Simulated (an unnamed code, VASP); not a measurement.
MgO: VASP beside the unnamed code

```
Mg O
1.0
     0.00000    2.11000    2.11000
     2.11000    0.00000    2.11000
     2.11000    2.11000    0.00000
Mg O
1 1
Direct
  0.00000 0.00000 0.00000
  0.50000 0.50000 0.50000
```

Alike in both runs: task single point; functional LDA; k mesh 8 × 8 × 8; occupations gaussian, width 0.1 eV; no spin polarisation.

|  | VASP | unnamed code |
| --- | --- | --- |
| version | VASP 6.6.1 | unnamed code |
| potentials or method | VASP PAW LDA potentials, release 64 (Mg_sv, O) | scalar-relativistic, plane waves, PAW |
| plane-wave cutoff (eV) | 840 | 420 |
| valence electrons in the cell | 16 | 16 |

```csv
,VASP,unnamed code,unnamed code less VASP
gap on the k mesh at the Fermi level (eV),4.61,4.61,-0.007
least direct gap on the mesh (eV),4.61,4.61,-0.007
pressure (GPa),-6.4,-6.7,-0.33
```

The unnamed code warns that its potentials were made for another functional, while VASP's fit it. LDA's correlation is that of Perdew and Zunger in VASP and of Perdew and Wang (1992) in the unnamed code.

Run times:

- unnamed code: 1.1 s of wall time on 4 threads of an AMD EPYC (Zen 3), started by `dft run input.yaml --threads 4 --pin off --max-ram 11264MiB --backend cpu --events-out ev --progress --plain --runs-dir out`.

Each run was timed once on a host shared with other jobs, which can slow it. A run may also have computed things that aren't shown. The unnamed code was a development build.
